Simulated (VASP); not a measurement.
Write the native input for VASP 6.6.1 that does the following.

```
Task                   : single point
Functional             : PBE
Potentials or basis    : VASP PAW PBE potentials, release 64 (In_d, Sb, O)
Cutoff                 : 600 eV
k mesh                 : 2 × 2 × 2
Occupations            : gaussian, width 0.15 eV
Spin                   : no spin polarisation
Dipole correction      : no
Further INCAR settings : ALGO = Normal; EDIFF = 1e-06; NBANDS = 44
```

The structure of In3SbO4 lies in POSCAR:

```
In3SbO4
1.0
    5.2540161516      0.0000000000      0.0000000000
    0.0000000000      5.2540161516      0.0000000000
    0.0000000000      0.0000000000      5.2540161516
In Sb O
3 1 4
Direct
    0.5000000000      0.0000000000      0.0000000000
    0.0000000000      0.5000000000      0.0000000000
    0.0000000000      0.0000000000      0.5000000000
    0.0000000000      0.0000000000      0.0000000000
    0.5000000000      0.5000000000      0.5000000000
    0.0000000000      0.5000000000      0.5000000000
    0.5000000000      0.0000000000      0.5000000000
    0.5000000000      0.5000000000      0.0000000000
```

The cell was generated, and may not be a known phase.

These files were run (other wordings do the same):

INCAR

```
  PREC = Accurate
  ENCUT = 600
  EDIFF = 1E-6
  ISMEAR = 0
  SIGMA = 0.15
  LREAL = False
  LASPH = True
  NELM = 120
  ALGO = Normal
  ISIF = 2
  LWAVE = False
  LCHARG = False
  GGA = PE
  NBANDS = 44
  GGA_COMPAT = False
```

KPOINTS

```
Automatic mesh
0
Gamma
  2 2 2
```

Potentials or basis: VASP PAW PBE potentials, release 64 (In_d, Sb, O).

The run is started by

```console
$ cat potpaw_PBE.64/In_d/POTCAR potpaw_PBE.64/Sb/POTCAR potpaw_PBE.64/O/POTCAR > POTCAR
$ mpirun -np 1 vasp_std > vasp.out
```

It gave:

```json
{"Pressure": "-0.1 GPa", "Band gap on the k mesh": "zero (bands 34 and 35 overlap by 1.00 eV)"}
```

Caveat: the k points lie up to 0.60 Å⁻¹ apart, too coarse for converged energies and pressures of a metal; spin-orbit coupling is left out, which moves the levels of the heavy elements.

Wall time 75 s on 1 thread of Intel Xeon 8481C, on a shared host, peak memory 0.26 GiB.
